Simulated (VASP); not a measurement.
# C: vibrations by perturbation theory with PBEsol

C:

```
C
1.0
     2.50537    0.00000    0.00000
    -1.25269    2.16972    0.00000
     0.00000    0.00000    8.26462
C
8
Direct
  0.00000 0.00000 0.00080
  0.33333 0.66667 0.24929
  0.00000 0.00000 0.50080
  0.66667 0.33333 0.74929
  0.00000 0.00000 0.18670
  0.33333 0.66667 0.43821
  0.00000 0.00000 0.68670
  0.66667 0.33333 0.93821
```

- Program: VASP 6.6.1
- Task: vibrations by perturbation theory
- Functional: PBEsol
- Potentials or basis: VASP PAW PBE potentials, release 64 (C)
- Cutoff: 520 eV
- k mesh: 9 × 9 × 4
- Occupations: gaussian, width 0.01 eV
- Spin: no spin polarisation
- Dipole correction: no
- Further INCAR settings: ALGO = Normal; EDIFF = 1e-08; IBRION = 8; NSW = 1

```
Electronic dielectric tensor (diagonal) : 5.80, 5.80, 6.00
Born charges (mean of the diagonal)     : C +0.01, -0.01 (each value once) e
Highest phonon frequency at Γ           : 1319 cm⁻¹
```

Phonon frequencies in cm⁻¹ (negative: imaginary):
```tsv
q point	frequencies
(0.000, 0.000, 0.000)	0 0 0 388 388 407 407 531 531 702 712 1064 1216 1216 1245 1251 1251 1263 1263 1290 1298 1312 1312 1319
```

Electronic dielectric tensor:
```
5.80 0.00 0.00
0.00 5.80 0.00
0.00 0.00 6.00
```

Born effective charge tensors (e):
atom 1, C
```
0.02 0.00 0.00
0.00 0.02 0.00
0.00 0.00 0.00
```
atom 2, C
```
-0.02  0.00  0.00
 0.00 -0.02  0.00
 0.00  0.00  0.00
```
atom 3, C
```
0.02 0.00 0.00
0.00 0.02 0.00
0.00 0.00 0.00
```
atom 4, C
```
-0.02  0.00  0.00
 0.00 -0.02  0.00
 0.00  0.00  0.00
```
atom 5, C
```
0.02 0.00 0.00
0.00 0.02 0.00
0.00 0.00 0.00
```
atom 6, C
```
-0.02  0.00  0.00
 0.00 -0.02  0.00
 0.00  0.00  0.00
```
atom 7, C
```
0.02 0.00 0.00
0.00 0.02 0.00
0.00 0.00 0.00
```
atom 8, C
```
-0.02  0.00  0.00
 0.00 -0.02  0.00
 0.00  0.00  0.00
```

Wall time 24 min on 1 thread of Intel(R) Xeon(R) Processor (Emerald Rapids), with other jobs on the host, peak memory 0.42 GiB.

Caveat: the cell stands under pressure or tension, which shifts response properties.
